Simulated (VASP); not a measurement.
Runs of VASP 6.6.1 on BaTiO3. The structure is that of space group Pm-3m (No. 221), or close to it. The cells are those of the table. 

```csv
level,cell,cutoff (eV),gap on the mesh (eV),pressure (GPa)
PBE,"a = 3.937 Å, 5 atoms",600,1.84,(b)
PBE,"a = 4.059 Å, 5 atoms",600,1.66,-3.1
r2SCAN,"a = 4.034 Å, 5 atoms",660,(a),(c)
PBE,"a = 3.979 Å, 5 atoms",600,1.78,7.0
```

Alike in all rows: task single point; potentials or basis VASP PAW PBE potentials, release 64 (Ba_sv, Ti_sv, O); no spin polarisation; k mesh 6 × 6 × 6; smearing gaussian 0.01 eV.

Q: Fill in the values left out.

A: (a) 2.08; (b) 13.5; (c) -3.3.

Caveats: spin-orbit coupling is left out, which moves the levels of the heavy elements; the cell stands under pressure (at least some runs); the cell stands under tension (at least some runs); the PAW data sets were made with another functional, which shifts forces and pressure a little (at least some runs).

A k mesh can miss the band edges, and the runs leave out spin-orbit coupling on Ba.

Wall-clock times with 5 atoms in the input: PBE single point (3 runs), 22 to 46 s each; r2SCAN single point, 2.9 min. They ran on one MPI rank of Intel Xeon (Emerald Rapids) or Intel Xeon 8481C. This isn't a like-for-like benchmark. The hosts were shared with other jobs, which can slow a run.
